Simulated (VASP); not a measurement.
# Fe (P6_3/mmc) in VASP: notebook, part 2 of 2

VASP 6.6.1. Earlier steps stand in the parts before.

## Step 3: Single point, PBEsol

This run uses another cell than the first one, of 9.81 Å³/atom, 1.031 times its volume.

INCAR reads:

```
  PREC = Accurate
  ENCUT = 520
  EDIFF = 1E-6
  ISMEAR = 0
  SIGMA = 0.1
  LREAL = F
  LASPH = T
  NELM = 60
  ALGO = Fast
  ISIF = 2
  LWAVE = F
  LCHARG = F
  GGA = PS
  NBANDS = 15
```

KPOINTS reads:

```
Automatic mesh
0
Gamma
  18 18 12
```

POSCAR reads:

```
Fe
1.0
    2.4289325968      0.0000000000      0.0000000000
   -1.2144662984      2.1035173329      0.0000000000
    0.0000000000      0.0000000000      3.8416312130
Fe
2
Direct
    0.3333333333      0.6666666667      0.2500000000
    0.6666666667      0.3333333333      0.7500000000
```

Potentials or basis: VASP PAW PBE potentials, release 64 (Fe).

Launch:

```console
cat potpaw_PBE.64/Fe/POTCAR > POTCAR
mpirun -np 1 vasp_std > vasp.out
```

OUTCAR:

```text
PREC = Accurate
   ENCUT = 520
   EDIFF = 1E-6
   ISMEAR = 0
   LREAL = F
   LASPH = T
   NELM = 60
   ISIF = 2
   GGA = PS

 ion  position               nearest neighbor table
   1  0.333  0.667  0.250-   2 2.38   2 2.38   2 2.38   2 2.38   2 2.38   2 2.38
   2  0.667  0.333  0.750-   1 2.38   1 2.38   1 2.38   1 2.38   1 2.38   1 2.38

  LATTYP: Found a hexagonal cell.
 ALAT       =     2.4289325968
 C/A-ratio  =     1.5816129349

  Lattice vectors:

 A1 = (   2.4289325968,   0.0000000000,   0.0000000000)
 A2 = (  -1.2144662984,   2.1035173329,   0.0000000000)
 A3 = (   0.0000000000,   0.0000000000,   3.8416312130)

Analysis of symmetry for initial positions (statically):
=====================================================================
 Subroutine PRICEL returns:
 Original cell was already a primitive cell.

 Routine SETGRP: Setting up the symmetry group for a
 hexagonal supercell.

 Subroutine GETGRP returns: Found 24 space group operations
 (whereof 12 operations were pure point group operations)
 out of a pool of 24 trial point group operations.

The static configuration has the point symmetry D_3d.
 The point group associated with its full space group is D_6h.

Analysis of symmetry for dynamics (positions and initial velocities):
=====================================================================
 Subroutine PRICEL returns:
 Original cell was already a primitive cell.

 Routine SETGRP: Setting up the symmetry group for a
 hexagonal supercell.

 Subroutine GETGRP returns: Found 24 space group operations
 (whereof 12 operations were pure point group operations)
 out of a pool of 24 trial point group operations.

The dynamic configuration has the point symmetry D_3d.
 The point group associated with its full space group is D_6h.

 Subroutine INISYM returns: Found 24 space group operations
 (whereof 12 operations are pure point group operations),
 and found     1 'primitive' translations

----------------------------------------------------------------------------------------

                                     Primitive cell

  volume of cell :      19.6281

  direct lattice vectors                    reciprocal lattice vectors
     2.428932597  0.000000000  0.000000000     0.411703479  0.237697114  0.000000000
    -1.214466298  2.103517333  0.000000000     0.000000000  0.475394229  0.000000000
     0.000000000  0.000000000  3.841631213     0.000000000  0.000000000  0.260306090

  length of vectors
     2.428932597  2.428932597  3.841631213     0.475394229  0.475394229  0.260306090

  position of ions in fractional coordinates (direct lattice)
     0.333333333  0.666666667  0.250000000
     0.666666667  0.333333333  0.750000000

  ion indices of the primitive-cell ions
   primitive index   ion index
                 1           1
                 2           2

----------------------------------------------------------------------------------------

 KPOINTS: Automatic mesh

Automatic generation of k-mesh.
 Grid dimensions read from file:
 generate k-points for:   18   18   12

 Generating k-lattice:

  Cartesian coordinates                     Fractional coordinates (reciprocal lattice)
     0.022872415  0.013205395  0.000000000     0.055555556  0.000000000  0.000000000
     0.000000000  0.026410790  0.000000000     0.000000000  0.055555556  0.000000000
     0.000000000  0.000000000  0.021692174     0.000000000  0.000000000  0.083333333

  Length of vectors
     0.026410790  0.026410790  0.021692174

  Shift w.r.t. Gamma in fractional coordinates (k-lattice)
     0.000000000  0.000000000  0.000000000

 Subroutine IBZKPT returns following result:
 ===========================================

 Found    259 irreducible k-points:

 Following reciprocal coordinates:
            Coordinates               Weight
  0.000000  0.000000  0.000000      1.000000
  0.055556  0.000000  0.000000      6.000000
  0.111111  0.000000  0.000000      6.000000
  0.166667  0.000000  0.000000      6.000000
  0.222222  0.000000  0.000000      6.000000
  0.277778  0.000000  0.000000      6.000000
[... 16 lines left out ...]
  0.333333  0.111111  0.000000     12.000000
  0.388889  0.111111  0.000000     12.000000
 [... further k-points ...]
   k-points           NKPTS =    259   k-points in BZ     NKDIM =    259   number of bands    NBANDS=     15
   number of dos      NEDOS =    301   number of ions     NIONS =      2
   total plane-waves  NPLWV =   9720
   dimension x,y,z NGX =    18 NGY =   18 NGZ =   30
   dimension x,y,z NGXF=    36 NGYF=   36 NGZF=   60
   ions per type =               2
   NGX,Y,Z   is equivalent  to a cutoff of  12.32, 12.32, 12.98 a.u.
   NGXF,Y,Z  is equivalent  to a cutoff of  24.64, 24.64, 25.96 a.u.
 SYSTEM =  unknown system
   PREC   = accura    normal or accurate (medium, high low for compatibility)
   ISTART =      0    job   : 0-new  1-cont  2-samecut
   ICHARG =      2    charge: 1-file 2-atom 10-const
   ISPIN  =      1    spin polarized calculation?
   LNONCOLLINEAR =      F non collinear calculations
   LSORBIT =      F    spin-orbit coupling
   LASPH  =      T    aspherical Exc in radial PAW
   ENCUT  =  520.0 eV  38.22 Ry    6.18 a.u.   4.52  4.52  7.14*2*pi/ulx,y,z
   NELM   =     60;   NELMIN=  2; NELMDL= -5     # of ELM steps
   EDIFF  = 0.1E-05   stopping-criterion for ELM
   LREAL  =      F    real-space projection
   EDIFFG = 0.1E-04   stopping-criterion for IOM
   NSW    =      0    number of steps for IOM
   IBRION =     -1    ionic relax: 0-MD 1-quasi-New 2-CG
   NFREE  =      0    steps in history (QN), initial steepest desc. (CG)
   ISIF   =      2    stress and relaxation
   ISYM   =      2    0-nonsym 1-usesym 2-fastsym
   POTIM  = 0.5000    time-step for ionic-motion
   TEBEG  =    0.0;   TEEND  =   0.0 temperature during run
   PSTRESS=    0.0 pullay stress
   NELECT =      16.0000    total number of electrons
   NUPDOWN=      -1.0000    fix difference up-down
   EMIN   =  10.00;   EMAX   =-10.00  energy-range for DOS
   EFERMI =   0.00;   METHOD = LEGACY
   ISMEAR =     0;   SIGMA  =   0.10  broadening in eV -4-tet -1-fermi 0-gaus
   EFERMI_NEDOS =   21; number of points for ismear=-14 and -15
   IALGO  =     68    algorithm
   IMIX   =      4    mixing-type and parameters
     AMIX     =   0.40;   BMIX     =  1.00
     AMIX_MAG =   1.60;   BMIX_MAG =  1.00
  volume/ion in A,a.u.               =       9.81        66.23
  Fermi-wavevector in a.u.,A,eV,Ry     =   1.529287  2.889934 31.820213  2.338720
  Thomas-Fermi vector in A             =   2.636929
   LORBIT       =      0    0 simple, 1 ext, 2 COOP (PROOUT), +10 PAW based schemes
   GGA     = PS    functional components
   LHFCALC =     F    Hartree Fock is set to
   AEXX    =    0.0000 exact exchange contribution
   IVDW    =     0    specifies the selected vdW correction
   LEPSILON=     F    determine dielectric tensor
   LRPA    =     F    only Hartree local field effects (RPA)
 non-spin polarized calculation
 RMM-DIIS sequential band-by-band and
 Gauss-broadening in eV      SIGMA  =   0.10
  energy-cutoff  :      520.00
  volume of cell :       19.63
 maximum number of plane-waves:       548
   NGX =  9   NGY =  9   NGZ = 15

 number of electron      16.0000008 magnetization

 Free energy of the ion-electron system (eV)
  ---------------------------------------------------
  ext. energy  EPLUGINS =         0.00000000
  ---------------------------------------------------
  free energy    TOTEN  =       -17.87583678 eV

  energy without entropy =      -17.86297090  energy(sigma->0) =      -17.86940384

 E-fermi :   7.1624     XC(G=0): -14.1745

 val. band max:        7.1517418212   @ k =   0.3889   0.0000   0.3333
 cond. band min:       7.1627372746   @ k =   0.4444   0.1111   0.4167
 fundamental gap:      0.0109954534
 Fermi energy:         7.1624106198

 k-point     1 :       0.0000    0.0000    0.0000
  band No.  band energies     occupation
      1      -2.0016      2.00000
      2       1.9853      2.00000
      3       5.4200      2.00000
      4       5.4200      2.00000
      5       5.5527      2.00000
      6       5.9154      2.00000
      7       5.9154      2.00000
      8       6.2818      2.00000
      9       6.2818      2.00000
     10       7.6923      0.00000
     11       7.9284      0.00000
     12       7.9284      0.00000
     13      16.3064      0.00000
     14      29.3782      0.00000
[... 401 lines left out ...]
      2       2.7581      2.00000
      3       2.8784      2.00000
      4       4.5884      2.00000
      5       5.0421      2.00000
      6       5.5357      2.00000
      7       6.0296      2.00000
      8       7.8835      0.00000
      9       8.0838      0.00000
     10       8.2360      0.00000
     11       9.7971      0.00000
     12      13.4289      0.00000
     13      18.5118      0.00000
     14      19.4226      0.00000
     15      21.0725      0.00000

 [... further k-points ...]
[... 5 lines left out ...]
  --------------------------------------------------------------------------------------
  -------------------------------------------------------------------------------------
  Total       -0.0305705     -0.0305705     -0.0470770      0.0000000      0.0000000      0.0000000
  in kB       -2.4953745     -2.4953745     -3.8427511      0.0000000      0.0000000      0.0000000
  external PRESSURE =      -2.9445000 kB  Pullay stress =       0.0000000 kB

 VOLUME and BASIS-vectors are now :
 -----------------------------------------------------------------------------
  energy-cutoff  :      520.00
  volume of cell :       19.63
      direct lattice vectors                 reciprocal lattice vectors
     2.428932597  0.000000000  0.000000000     0.411703479  0.237697114  0.000000000
    -1.214466298  2.103517333  0.000000000     0.000000000  0.475394229  0.000000000
     0.000000000  0.000000000  3.841631213     0.000000000  0.000000000  0.260306090

 POSITION                                       TOTAL-FORCE (eV/Angst)
 -----------------------------------------------------------------------------------
     -0.00000      1.40234      0.96041        -0.000000     -0.000000      0.000000
      1.21447      0.70117      2.88122         0.000000      0.000000      0.000000
 -----------------------------------------------------------------------------------
    total drift:                                0.000000     -0.000000     -0.000000

  FREE ENERGIE OF THE ION-ELECTRON SYSTEM (eV)
  ---------------------------------------------------
  free  energy   TOTEN  =       -17.8758367818 eV

  energy  without entropy=      -17.8629709015  energy(sigma->0) =      -17.86940384
```

stdout:

```text
POSCAR found type information on POSCAR Fe
 POSCAR found :  1 types and       2 ions
 scaLAPACK will be used
 -----------------------------------------------------------------------------
|                                                                             |
|                                                                             |
|     You enforced a specific xc type in the INCAR file but a different       |
|     I HOPE YOU KNOW WHAT YOU ARE DOING!                                     |
|                                                                             |
 -----------------------------------------------------------------------------

 LDA part: xc-table for (Slater+PW92), standard interpolation
 POSCAR, INCAR and KPOINTS ok, starting setup
 FFT: planning ... GRIDC
 FFT: planning ... GRID_SOFT
 FFT: planning ... GRID
 WAVECAR not read
 entering main loop
WARNING in EDDRMM: call to ZHEGV failed, returncode =   6  3     15
```

Wall time 29 s (1 thread of Intel Xeon 6975P-C (Granite Rapids), shared host); peak memory 0.17 GiB.

Results:

* Free energy: -17.8758 eV
* Pressure: -0.3 GPa
* Band gap on the k mesh: zero (band 8 reaches 8.15 eV, above the bottom of band 9 at 6.10 eV)

Stress tensor (GPa, compression positive):
```
-0.25  0.00  0.00
 0.00 -0.25  0.00
 0.00  0.00 -0.38
```

Caveat: the PAW data sets were made with another functional, which shifts forces and pressure a little; the run has no spin polarisation. Spin polarisation is off, so any magnetic state and its effect on volume and gap are missing.
